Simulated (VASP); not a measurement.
# MgS (Fm-3m) in VASP: notebook

MgS is run at these levels: PBEsol, PBE, LDA; tasks: G0W0 quasiparticle levels.

Program: VASP 6.6.1. These are calculated values, not measurements. Logs are shortened: lines on timing, memory, paths and dates and some standing lists are left out, and cuts for length are marked.

### Step 1. The cell of the first run

Symmetry: Fm-3m, No. 225, cubic system. Conventional cell: a = 5.203 Å, b = 5.203 Å, c = 5.203 Å, α = 90.00°, β = 90.00°, γ = 90.00°. Mg (site symmetry m-3m) has 6 S at 2.60 Å within 3.4 Å. Within 3.4 Å of S (site symmetry m-3m) lie 6 Mg at 2.60 Å.

### Step 2. G0W0 quasiparticle levels, PBEsol

File POSCAR:

```
MgS
1.0
    0.0000000000      2.6015179370      2.6015179370
    2.6015179370      0.0000000000      2.6015179370
    2.6015179370      2.6015179370      0.0000000000
Mg S
1 1
Direct
    0.0000000000      0.0000000000      0.0000000000
    0.5000000000      0.5000000000      0.5000000000
```

File INCAR.step1:

```
  PREC = Accurate
  ENCUT = 500
  EDIFF = 1E-8
  ISMEAR = 0
  SIGMA = 0.01
  LREAL = False
  LASPH = True
  NELM = 100
  ALGO = Normal
  LWAVE = True
  LCHARG = False
  GGA = PS
```

File INCAR.step2:

```
  PREC = Accurate
  ENCUT = 500
  EDIFF = 1E-8
  ISMEAR = 0
  SIGMA = 0.01
  LREAL = False
  LASPH = True
  NELM = 1
  ALGO = Exact
  LWAVE = True
  LCHARG = False
  GGA = PS
  NBANDS = 34
  LOPTICS = True
  ISTART = 1
```

File INCAR.step3:

```
  PREC = Accurate
  ENCUT = 500
  EDIFF = 1E-8
  ISMEAR = 0
  SIGMA = 0.01
  LREAL = False
  LASPH = True
  ALGO = EVGW0
  LWAVE = False
  LCHARG = False
  GGA = PS
  NELMGW = 1
  NBANDS = 34
  ENCUTGW = 60
  NOMEGA = 48
  PRECFOCK = Fast
  ISTART = 1
  NBANDSGW = 12
```

File KPOINTS:

```
Automatic mesh
0
Gamma
  6 6 6
```

Potentials or basis: VASP PAW PBE potentials, release 64 (Mg_GW, S_GW).

On the command line:

```console
$ cat potpaw_PBE.64/Mg_GW/POTCAR potpaw_PBE.64/S_GW/POTCAR > POTCAR
$ cp INCAR.step1 INCAR
$ mpirun -np 1 vasp_std > vasp.out
$ cp INCAR.step2 INCAR
$ mpirun -np 1 vasp_std > vasp.out
$ cp INCAR.step3 INCAR
$ mpirun -np 1 vasp_std > vasp.out
```

OUTCAR:

```text
PREC = Accurate
   ENCUT = 500
   EDIFF = 1E-8
   ISMEAR = 0
   LREAL = False
   LASPH = True
   GGA = PS
   NELMGW = 1
   ENCUTGW = 60
   PRECFOCK = Fast
   ISTART = 1

 ion  position               nearest neighbor table
   1  0.000  0.000  0.000-
   2  0.500  0.500  0.500-

  LATTYP: Found a face centered cubic cell.
 ALAT       =     5.2030358740

  Lattice vectors:

 A1 = (   0.0000000000,   2.6015179370,   2.6015179370)
 A2 = (   2.6015179370,   0.0000000000,   2.6015179370)
 A3 = (   2.6015179370,   2.6015179370,   0.0000000000)

Analysis of symmetry for initial positions (statically):
=====================================================================
 Subroutine PRICEL returns:
 Original cell was already a primitive cell.

 Routine SETGRP: Setting up the symmetry group for a
 face centered cubic supercell.

 Subroutine GETGRP returns: Found 48 space group operations
 (whereof 48 operations were pure point group operations)
 out of a pool of 48 trial point group operations.

The static configuration has the point symmetry O_h .

Analysis of symmetry for dynamics (positions and initial velocities):
=====================================================================
 Subroutine PRICEL returns:
 Original cell was already a primitive cell.

 Routine SETGRP: Setting up the symmetry group for a
 face centered cubic supercell.

 Subroutine GETGRP returns: Found 48 space group operations
 (whereof 48 operations were pure point group operations)
 out of a pool of 48 trial point group operations.

The dynamic configuration has the point symmetry O_h .

 Subroutine INISYM returns: Found 48 space group operations
 (whereof 48 operations are pure point group operations),
 and found     1 'primitive' translations

----------------------------------------------------------------------------------------

                                     Primitive cell

  volume of cell :      35.2136

  direct lattice vectors                    reciprocal lattice vectors
     0.000000000  2.601517937  2.601517937    -0.192195484  0.192195484  0.192195484
     2.601517937  0.000000000  2.601517937     0.192195484 -0.192195484  0.192195484
     2.601517937  2.601517937  0.000000000     0.192195484  0.192195484 -0.192195484

  length of vectors
     3.679101949  3.679101949  3.679101949     0.332892344  0.332892344  0.332892344

  position of ions in fractional coordinates (direct lattice)
     0.000000000  0.000000000  0.000000000
     0.500000000  0.500000000  0.500000000

  ion indices of the primitive-cell ions
   primitive index   ion index
                 1           1
                 2           2

----------------------------------------------------------------------------------------

 KPOINTS: Automatic mesh

Automatic generation of k-mesh.
 Grid dimensions read from file:
 generate k-points for:    6    6    6

 Generating k-lattice:

  Cartesian coordinates                     Fractional coordinates (reciprocal lattice)
    -0.032032581  0.032032581  0.032032581     0.166666667  0.000000000  0.000000000
     0.032032581 -0.032032581  0.032032581     0.000000000  0.166666667  0.000000000
     0.032032581  0.032032581 -0.032032581     0.000000000  0.000000000  0.166666667

  Length of vectors
     0.055482057  0.055482057  0.055482057

  Shift w.r.t. Gamma in fractional coordinates (k-lattice)
     0.000000000  0.000000000  0.000000000

 Subroutine IBZKPT returns following result:
 ===========================================

 Found     16 irreducible k-points:

 Following reciprocal coordinates:
            Coordinates               Weight
  0.000000  0.000000  0.000000      1.000000
  0.166667  0.000000  0.000000      8.000000
  0.333333  0.000000  0.000000      8.000000
  0.500000  0.000000  0.000000      4.000000
  0.166667  0.166667  0.000000      6.000000
  0.333333  0.166667  0.000000     24.000000
[... 8 lines left out ...]
 -0.333333  0.333333  0.166667     24.000000
 -0.333333  0.500000  0.166667     12.000000
   k-points           NKPTS =     16   k-points in BZ     NKDIM =    216   number of bands    NBANDS=     34
   number of dos      NEDOS =    301   number of ions     NIONS =      2
   total plane-waves  NPLWV =  21952
   dimension x,y,z NGX =    28 NGY =   28 NGZ =   28
   dimension x,y,z NGXF=    56 NGYF=   56 NGZF=   56
   ions per type =               1   1
   NGX,Y,Z   is equivalent  to a cutoff of  12.65, 12.65, 12.65 a.u.
   NGXF,Y,Z  is equivalent  to a cutoff of  25.30, 25.30, 25.30 a.u.
 SYSTEM =  unknown system
   PREC   = accura    normal or accurate (medium, high low for compatibility)
   ISTART =      1    job   : 0-new  1-cont  2-samecut
   ICHARG =      0    charge: 1-file 2-atom 10-const
   ISPIN  =      1    spin polarized calculation?
   LNONCOLLINEAR =      F non collinear calculations
   LSORBIT =      F    spin-orbit coupling
   LASPH  =      T    aspherical Exc in radial PAW
   ENCUT  =  500.0 eV  36.75 Ry    6.06 a.u.   6.71  6.71  6.71*2*pi/ulx,y,z
   NELM   =     60;   NELMIN=  2; NELMDL=  0     # of ELM steps
   EDIFF  = 0.1E-07   stopping-criterion for ELM
   LREAL  =      F    real-space projection
   EDIFFG = 0.1E-06   stopping-criterion for IOM
   NSW    =      0    number of steps for IOM
   IBRION =     -1    ionic relax: 0-MD 1-quasi-New 2-CG
   NFREE  =      0    steps in history (QN), initial steepest desc. (CG)
   ISIF   =      0    stress and relaxation
   ISYM   =      3    0-nonsym 1-usesym 2-fastsym
   POTIM  = 0.5000    time-step for ionic-motion
   TEBEG  =    0.0;   TEEND  =   0.0 temperature during run
   PSTRESS=    0.0 pullay stress
   NELECT =       8.0000    total number of electrons
   NUPDOWN=      -1.0000    fix difference up-down
   EMIN   =  10.00;   EMAX   =-10.00  energy-range for DOS
   EFERMI =   0.00;   METHOD = LEGACY
   ISMEAR =     0;   SIGMA  =   0.01  broadening in eV -4-tet -1-fermi 0-gaus
   EFERMI_NEDOS =   21; number of points for ismear=-14 and -15
   IALGO  =     38    algorithm
   IMIX   =      4    mixing-type and parameters
     AMIX     =   0.40;   BMIX     =  1.00
     AMIX_MAG =   1.60;   BMIX_MAG =  1.00
  volume/ion in A,a.u.               =      17.61       118.82
  Fermi-wavevector in a.u.,A,eV,Ry     =   0.998929  1.887702 13.576701  0.997859
  Thomas-Fermi vector in A             =   2.131185
   LORBIT       =      0    0 simple, 1 ext, 2 COOP (PROOUT), +10 PAW based schemes
   GGA     = PS    functional components
   LHFCALC =     T    Hartree Fock is set to
   PRECFOCK=fast      Normal, Fast or Accurate (Low or Medium for compatibility)
   ENCUT4O =  -1.0   cutoff for four orbital integrals eV
   NKREDX  =     1    reduce k-point grid by
   NKREDY  =     1    reduce k-point grid by
   NKREDZ  =     1    reduce k-point grid by
   AEXX    =    1.0000 exact exchange contribution
   HFSCREEN=    0.0000 screening length (either q_TF or 0.3 A-1)
   HFSCREENC=   0.0000 screening length for correlation (either q_TF or 0.3 A-1)
   ENCUTFOCK=  -1.0 apply spherical cutoff to Coloumb kernel
   IVDW    =     0    specifies the selected vdW correction
   LEPSILON=     F    determine dielectric tensor
   LRPA    =     F    only Hartree local field effects (RPA)
   LRPAFORCE           =     F    calculate RPA forces
   ENCUTGW             =  60.0    cutoff for response function in eV
   ENCUTGWSOFT         =  48.0    soft cutoff for Coulomb kernel in GW response function in eV
   ENCUTLF             =  -1.0    cutoff for local field effects
   NELMGW              =     1    number of iterations in solving QP/BSE equation
   NELMHF              =     1    number of iterations in the inner HF iteration
   NKREDLFX            =     1    NKREDLFY  =   1   NKREDLFZ  =   1
 non-spin polarized calculation
 Gauss-broadening in eV      SIGMA  =   0.01
  energy-cutoff  :      500.00
  volume of cell :       35.21
 maximum number of plane-waves:       911
  NGX = 16; NGY = 16; NGZ = 16
   NGX = 13   NGY = 13   NGZ = 13
 maximum number of plane-waves:        43
 NGX is ok and might be reduce to    10

 QP shifts <psi_nk| G(iteration)W_0 |psi_nk>: iteration 1
 for sc-GW calculations column KS-energies equals QP-energies in previous step
 and V_xc(KS)=  KS-energies - (<T + V_ion + V_H > + <T+V_H+V_ion>^1  + <V_x>^1)

 k-point   1 :       0.0000    0.0000    0.0000
  band No.  KS-energies  QP-energies   sigma(KS)   V_xc(KS)     V^pw_x(r,r')   Z            occupation Imag(sigma)

      1      -8.9943      -9.4074     -13.1427     -12.5517     -20.8034       0.6992       2.0000       1.4859
      2       3.6927       3.2783     -13.7836     -13.2491     -16.0954       0.7751       2.0000       0.0649
      3       3.6927       3.2783     -13.7836     -13.2491     -16.0954       0.7751       2.0000       0.0649
      4       3.6927       3.2783     -13.7836     -13.2491     -16.0954       0.7751       2.0000       0.0649
      5       7.2850       8.2188      -9.0132     -10.1790      -5.5764       0.8010       0.0000      -0.0670
      6      11.4943      12.5179      -8.2040      -9.4984      -4.2797       0.7908       0.0000      -0.0936
      7      11.4943      12.5179      -8.2040      -9.4984      -4.2797       0.7908       0.0000      -0.0936
      8      11.4943      12.5179      -8.2040      -9.4984      -4.2797       0.7908       0.0000      -0.0936
      9      13.8923      15.1655      -8.8812     -10.5408      -4.5825       0.7672       0.0000      -0.1610
     10      13.8923      15.1655      -8.8812     -10.5408      -4.5825       0.7672       0.0000      -0.1610
     11      16.0011      16.4164      -7.0444      -7.5991      -1.8665       0.7487       0.0000      -0.3176
     12      16.7675      17.6088      -7.5078      -8.6259      -2.0720       0.7524       0.0000      -0.4709

 k-point   2 :       0.1667    0.0000    0.0000
  band No.  KS-energies  QP-energies   sigma(KS)   V_xc(KS)     V^pw_x(r,r')   Z            occupation Imag(sigma)
[... 225 lines left out ...]
      1      -7.2545      -7.4520     -13.9856     -13.7032     -21.3666       0.6994       2.0000       1.0990
      2      -0.1227      -0.8762     -12.1078     -11.0842     -15.3382       0.7361       2.0000       0.1329
      3       1.0654       0.3901     -12.4621     -11.5660     -15.3006       0.7535       2.0000       0.0995
      4       1.4436       0.8504     -12.3888     -11.6065     -15.0318       0.7582       2.0000       0.0904
      5       8.0317       9.0376      -8.6833      -9.9477      -5.3405       0.7956       0.0000      -0.0716
      6       9.7627      10.6730      -8.4726      -9.6171      -4.7942       0.7954       0.0000      -0.0812
      7      12.7265      13.8269      -8.5299      -9.9738      -4.0808       0.7621       0.0000      -0.1549
      8      13.3435      14.4303      -9.3693     -10.8040      -4.8962       0.7574       0.0000      -0.1592
      9      17.3529      18.3329      -8.7298     -10.0480      -3.1900       0.7434       0.0000      -0.5081
     10      18.5498      19.5947      -8.8044     -10.1911      -3.2498       0.7536       0.0000      -0.5851
     11      18.9550      20.1896      -9.1427     -10.7676      -3.7318       0.7598       0.0000      -0.5936
     12      19.3074      20.8045     -10.0033     -11.9920      -4.6877       0.7529       0.0000      -0.5177
```

Wall time 3.2 min (1 thread of AMD EPYC 9R45 (Zen 5), shared host); peak memory 0.38 GiB.

What came out:

```
Band gap on the k mesh, mean-field level : 2.69 eV, indirect (least direct gap 3.59 eV)
Quasiparticle gap                        : 4.02 eV
Least direct quasiparticle gap           : 4.94 eV
```

Caveat: bands, screening cutoff and mesh are small and nothing is extrapolated, so the quasiparticle values aren't converged. A k mesh can miss the band edges.

(Part 1 of 3 ends here.)
